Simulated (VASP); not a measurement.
# Cr (Im-3m) in VASP: further runs, part 2 of 2

VASP 6.6.1. The steps go on from the part before.

## (4) Single point, PBE, collinear spin, ferromagnetic start

Contents of INCAR:

```
PREC     = Accurate       # precision mode
ENCUT    = 520            # plane-wave cutoff, eV
EDIFF    = 1E-6           # SCF threshold, eV
ISMEAR   = 0              # smearing method
SIGMA    = 0.012          # smearing width, eV
LREAL    = False          # projectors in reciprocal space
LASPH    = True           # aspherical terms in the spheres
NELM     = 150            # most SCF steps
ALGO     = Normal         # electronic algorithm
ISIF     = 2              # what is computed and relaxed
LWAVE    = False          # write WAVECAR
LCHARG   = False          # write CHGCAR
ISPIN    = 2              # spin polarisation
MAGMOM   = 3              # initial moments
LORBIT   = 11             # projections on sites
LMAXMIX  = 4              # l up to which the mixer works
GGA      = PE             # functional
NBANDS   = 16             # bands
```

Contents of KPOINTS:

```
Automatic mesh
0
Gamma
  12 12 12
```

Contents of POSCAR:

```
Cr
1.0
   -1.4844496776      1.4844496776      1.4844496776
    1.4844496776     -1.4844496776      1.4844496776
    1.4844496776      1.4844496776     -1.4844496776
Cr
1
Direct
    0.0000000000      0.0000000000      0.0000000000
```

The run is started by

```sh
cat potpaw_PBE.64/Cr_pv/POTCAR > POTCAR
mpirun -np 1 vasp_std > vasp.out
```

It took 20 s on 1 thread of AMD EPYC 7R13 (Zen 3), shared host; peak memory 0.11 GiB.

Results (log left out):

```
Free energy                                           : -9.3819 eV
Pressure                                              : -25.5 GPa
Band gap on the k mesh                                : zero (filled and empty bands overlap)
Net moment                                            : 0.00 μB per cell
Valence electrons inside the program's atomic spheres : Cr 10.82
```

Levels at points of the mesh, in eV from the Fermi level:
Spin up:
```tsv
k point	band 3	band 4	band 5	band 6	band 7	band 8	band 9	band 10
(0.00, 0.00, 0.00)	-42.84	-7.38	-0.74	-0.74	-0.74	1.01	1.01	7.10
(0.50, 0.00, 0.00)	-42.84	-3.83	-2.03	0.87	0.99	1.28	2.40	7.09
(0.50, 0.50, 0.50)	-43.27	-3.58	-3.58	2.08	2.08	2.08	7.10	9.56
```
Spin down:
```tsv
k point	band 3	band 4	band 5	band 6	band 7	band 8	band 9	band 10
(0.00, 0.00, 0.00)	-42.84	-7.38	-0.74	-0.74	-0.74	1.01	1.01	7.10
(0.50, 0.00, 0.00)	-42.84	-3.82	-2.03	0.87	0.99	1.28	2.40	7.09
(0.50, 0.50, 0.50)	-43.27	-3.58	-3.58	2.08	2.08	2.08	7.10	9.56
```

Caveat: the starting moments collapsed, and a magnetic state may lie lower.

## (5) Single point, PBEsol

Contents of INCAR:

```
  ALGO = Fast
  EDIFF = 1E-6
  ENCUT = 520
  GGA = PS
  ISIF = 2
  ISMEAR = -1
  LASPH = T
  LCHARG = T
  LELF = T
  LREAL = F
  LVHAR = T
  LWAVE = F
  NBANDS = 12
  NELM = 100
  PREC = Accurate
  SIGMA = 0.05
```

Contents of KPOINTS:

```
k-points
0
Gamma
  12 12 12
```

POSCAR is that of step 4.

Potentials or basis: VASP PAW PBE potentials, release 64 (Cr_pv).

The run is started by

```sh
cat potpaw_PBE.64/Cr_pv/POTCAR > POTCAR
mpirun -np 1 vasp_std > vasp.out
```

OUTCAR:

```text
EDIFF = 1E-6
   ENCUT = 520
   GGA = PS
   ISIF = 2
   ISMEAR = -1
   LASPH = T
   LREAL = F
   NELM = 100
   PREC = Accurate

 ion  position               nearest neighbor table
   1  0.000  0.000  0.000-

  LATTYP: Found a body centered cubic cell.
 ALAT       =     2.9688993552

  Lattice vectors:

 A1 = (  -1.4844496776,   1.4844496776,   1.4844496776)
 A2 = (   1.4844496776,  -1.4844496776,   1.4844496776)
 A3 = (   1.4844496776,   1.4844496776,  -1.4844496776)

Analysis of symmetry for initial positions (statically):
=====================================================================
 Subroutine PRICEL returns:
 Original cell was already a primitive cell.

 Routine SETGRP: Setting up the symmetry group for a
 body centered cubic supercell.

 Subroutine GETGRP returns: Found 48 space group operations
 (whereof 48 operations were pure point group operations)
 out of a pool of 48 trial point group operations.

The static configuration has the point symmetry O_h .

Analysis of symmetry for dynamics (positions and initial velocities):
=====================================================================
 Subroutine PRICEL returns:
 Original cell was already a primitive cell.

 Routine SETGRP: Setting up the symmetry group for a
 body centered cubic supercell.

 Subroutine GETGRP returns: Found 48 space group operations
 (whereof 48 operations were pure point group operations)
 out of a pool of 48 trial point group operations.

The dynamic configuration has the point symmetry O_h .

 Subroutine INISYM returns: Found 48 space group operations
 (whereof 48 operations are pure point group operations),
 and found     1 'primitive' translations

----------------------------------------------------------------------------------------

                                     Primitive cell

  volume of cell :      13.0845

  direct lattice vectors                    reciprocal lattice vectors
    -1.484449678  1.484449678  1.484449678     0.000000000  0.336825160  0.336825160
     1.484449678 -1.484449678  1.484449678     0.336825160  0.000000000  0.336825160
     1.484449678  1.484449678 -1.484449678     0.336825160  0.336825160  0.000000000

  length of vectors
     2.571142263  2.571142263  2.571142263     0.476342709  0.476342709  0.476342709

  position of ions in fractional coordinates (direct lattice)
     0.000000000  0.000000000  0.000000000

  ion indices of the primitive-cell ions
   primitive index   ion index
                 1           1

----------------------------------------------------------------------------------------

 KPOINTS: k-points

Automatic generation of k-mesh.
 Grid dimensions read from file:
 generate k-points for:   12   12   12

 Generating k-lattice:

  Cartesian coordinates                     Fractional coordinates (reciprocal lattice)
     0.000000000  0.028068763  0.028068763     0.083333333  0.000000000  0.000000000
     0.028068763  0.000000000  0.028068763     0.000000000  0.083333333  0.000000000
     0.028068763  0.028068763  0.000000000     0.000000000  0.000000000  0.083333333

  Length of vectors
     0.039695226  0.039695226  0.039695226

  Shift w.r.t. Gamma in fractional coordinates (k-lattice)
     0.000000000  0.000000000  0.000000000

 Subroutine IBZKPT returns following result:
 ===========================================

 Found     72 irreducible k-points:

 Following reciprocal coordinates:
            Coordinates               Weight
  0.000000  0.000000  0.000000      1.000000
  0.083333  0.000000  0.000000     12.000000
  0.166667  0.000000  0.000000     12.000000
  0.250000  0.000000  0.000000     12.000000
  0.333333  0.000000  0.000000     12.000000
  0.416667  0.000000  0.000000     12.000000
[... 16 lines left out ...]
  0.333333  0.083333  0.083333     24.000000
  0.416667  0.083333  0.083333     12.000000
 [... further k-points ...]
   k-points           NKPTS =     72   k-points in BZ     NKDIM =     72   number of bands    NBANDS=     12
   number of dos      NEDOS =    301   number of ions     NIONS =      1
   total plane-waves  NPLWV =   8000
   dimension x,y,z NGX =    20 NGY =   20 NGZ =   20
   dimension x,y,z NGXF=    40 NGYF=   40 NGZF=   40
   ions per type =               1
   NGX,Y,Z   is equivalent  to a cutoff of  12.93, 12.93, 12.93 a.u.
   NGXF,Y,Z  is equivalent  to a cutoff of  25.86, 25.86, 25.86 a.u.
 SYSTEM =  unknown system
   PREC   = accura    normal or accurate (medium, high low for compatibility)
   ISTART =      0    job   : 0-new  1-cont  2-samecut
   ICHARG =      2    charge: 1-file 2-atom 10-const
   ISPIN  =      1    spin polarized calculation?
   LNONCOLLINEAR =      F non collinear calculations
   LSORBIT =      F    spin-orbit coupling
   LASPH  =      T    aspherical Exc in radial PAW
   ENCUT  =  520.0 eV  38.22 Ry    6.18 a.u.   4.78  4.78  4.78*2*pi/ulx,y,z
   NELM   =    100;   NELMIN=  2; NELMDL= -5     # of ELM steps
   EDIFF  = 0.1E-05   stopping-criterion for ELM
   LREAL  =      F    real-space projection
   EDIFFG = 0.1E-04   stopping-criterion for IOM
   NSW    =      0    number of steps for IOM
   IBRION =     -1    ionic relax: 0-MD 1-quasi-New 2-CG
   NFREE  =      0    steps in history (QN), initial steepest desc. (CG)
   ISIF   =      2    stress and relaxation
   ISYM   =      2    0-nonsym 1-usesym 2-fastsym
   POTIM  = 0.5000    time-step for ionic-motion
   TEBEG  =    0.0;   TEEND  =   0.0 temperature during run
   PSTRESS=    0.0 pullay stress
   NELECT =      12.0000    total number of electrons
   NUPDOWN=      -1.0000    fix difference up-down
   EMIN   =  10.00;   EMAX   =-10.00  energy-range for DOS
   EFERMI =   0.00;   METHOD = LEGACY
   ISMEAR =    -1;   SIGMA  =   0.05  broadening in eV -4-tet -1-fermi 0-gaus
   EFERMI_NEDOS =   21; number of points for ismear=-14 and -15
   IALGO  =     68    algorithm
   IMIX   =      4    mixing-type and parameters
     AMIX     =   0.40;   BMIX     =  1.00
     AMIX_MAG =   1.60;   BMIX_MAG =  1.00
  volume/ion in A,a.u.               =      13.08        88.30
  Fermi-wavevector in a.u.,A,eV,Ry     =   1.590559  3.005721 34.421077  2.529878
  Thomas-Fermi vector in A             =   2.689235
   LORBIT       =      0    0 simple, 1 ext, 2 COOP (PROOUT), +10 PAW based schemes
   GGA     = PS    functional components
   LHFCALC =     F    Hartree Fock is set to
   AEXX    =    0.0000 exact exchange contribution
   IVDW    =     0    specifies the selected vdW correction
   LEPSILON=     F    determine dielectric tensor
   LRPA    =     F    only Hartree local field effects (RPA)
 non-spin polarized calculation
 RMM-DIIS sequential band-by-band and
  energy-cutoff  :      520.00
  volume of cell :       13.08
 maximum number of plane-waves:       370
   NGX =  9   NGY =  9   NGZ =  9

 number of electron      12.0000008 magnetization

 Free energy of the ion-electron system (eV)
  ---------------------------------------------------
  ext. energy  EPLUGINS =         0.00000000
  ---------------------------------------------------
  free energy    TOTEN  =       -10.01730955 eV

  energy without entropy =      -10.01120634  energy(sigma->0) =      -10.01425795

 E-fermi :   9.1058     XC(G=0): -13.1153

 val. band max:        9.0614419898   @ k =   0.1667   0.0000   0.0000
 cond. band min:       9.1300592658   @ k =   0.4167   0.0833   0.0000
 fundamental gap:      0.0686172760
 Fermi energy:         9.1057540256

 k-point     1 :       0.0000    0.0000    0.0000
  band No.  band energies     occupation
      1     -33.5739      2.00000
      2     -33.5739      2.00000
      3     -33.5739      2.00000
      4       1.7360      2.00000
      5       8.3925      2.00000
      6       8.3925      2.00000
      7       8.3925      2.00000
      8      10.1058      0.00000
      9      10.1058      0.00000
     10      16.1937      0.00000
     11      30.4613      0.00000
     12      30.4613      0.00000
[... 331 lines left out ...]
 k-point    24 :       0.4167    0.0833    0.0833
  band No.  band energies     occupation
      1     -34.1515      2.00000
      2     -33.8007      2.00000
      3     -33.6161      2.00000
      4       5.6919      2.00000
      5       7.0190      2.00000
      6       8.9013      1.96705
      7      10.1721      0.00000
      8      10.3862      0.00000
      9      13.0943      0.00000
     10      16.1873      0.00000
     11      17.6630      0.00000
     12      23.8992      0.00000

 [... further k-points ...]

------------------------ aborting loop because EDIFF is reached ----------------------------------------

  FORCE on cell =-STRESS in cart. coord.  units (eV):
  Direction    XX          YY          ZZ          XY          YZ          ZX
  --------------------------------------------------------------------------------------
  -------------------------------------------------------------------------------------
  Total       -2.6577139     -2.6577139     -2.6577139      0.0000000      0.0000000      0.0000000
  in kB     -325.4335908   -325.4335908   -325.4335908      0.0000000      0.0000000      0.0000000
  external PRESSURE =    -325.4335908 kB  Pullay stress =       0.0000000 kB

 VOLUME and BASIS-vectors are now :
 -----------------------------------------------------------------------------
  energy-cutoff  :      520.00
  volume of cell :       13.08
      direct lattice vectors                 reciprocal lattice vectors
    -1.484449678  1.484449678  1.484449678     0.000000000  0.336825160  0.336825160
     1.484449678 -1.484449678  1.484449678     0.336825160  0.000000000  0.336825160
     1.484449678  1.484449678 -1.484449678     0.336825160  0.336825160  0.000000000

 POSITION                                       TOTAL-FORCE (eV/Angst)
 -----------------------------------------------------------------------------------
      0.00000      0.00000      0.00000        -0.000000      0.000000      0.000000
 -----------------------------------------------------------------------------------
    total drift:                                0.000000     -0.000000      0.000000

  FREE ENERGIE OF THE ION-ELECTRON SYSTEM (eV)
  ---------------------------------------------------
  free  energy   TOTEN  =       -10.0173095534 eV

  energy  without entropy=      -10.0112063422  energy(sigma->0) =      -10.01425795
```

OSZICAR:

```text
N       E                     dE             d eps       ncg     rms          rms(c)
DAV:   1     0.814680964420E+02    0.81468E+02   -0.71605E+03  1736   0.116E+03
DAV:   2    -0.107889419178E+02   -0.92257E+02   -0.88710E+02  1788   0.295E+02
DAV:   3    -0.120886347385E+02   -0.12997E+01   -0.12911E+01  1940   0.419E+01
DAV:   4    -0.120960243459E+02   -0.73896E-02   -0.73895E-02  1840   0.320E+00
DAV:   5    -0.120961193962E+02   -0.95050E-04   -0.95049E-04  1944   0.336E-01    0.123E+01
RMM:   6    -0.100584695914E+02    0.20376E+01   -0.59360E+00  1834   0.280E+01    0.258E+00
RMM:   7    -0.100294991754E+02    0.28970E-01   -0.14515E-01  1904   0.457E+00    0.127E+00
RMM:   8    -0.100197257017E+02    0.97735E-02   -0.18320E-02  1976   0.121E+00    0.395E-01
RMM:   9    -0.100172952771E+02    0.24304E-02   -0.63930E-03  1942   0.970E-01    0.373E-02
RMM:  10    -0.100173113910E+02   -0.16114E-04   -0.17960E-04  1968   0.205E-01    0.130E-02
RMM:  11    -0.100173087168E+02    0.26742E-05   -0.31452E-05  2066   0.810E-02    0.351E-03
RMM:  12    -0.100173095534E+02   -0.83661E-06   -0.22007E-06  1419   0.204E-02
   1 F= -.10017310E+02 E0= -.10014258E+02  d E =-.610321E-02
```

It took 10 s on 1 thread of Intel Xeon Platinum 8259CL at 2.50GHz (Skylake/Cascade Lake), shared host; peak memory 0.13 GiB.

Results:

* Free energy: -10.0173 eV
* Pressure: -32.5 GPa
* Band gap on the k mesh: zero (band 6 reaches 11.23 eV, above the bottom of band 7 at 8.39 eV)

Caveat: the PAW data sets were made with another functional, which shifts forces and pressure a little; the run has no spin polarisation. Spin polarisation is off, so any magnetic state and its effect on volume and gap are missing.
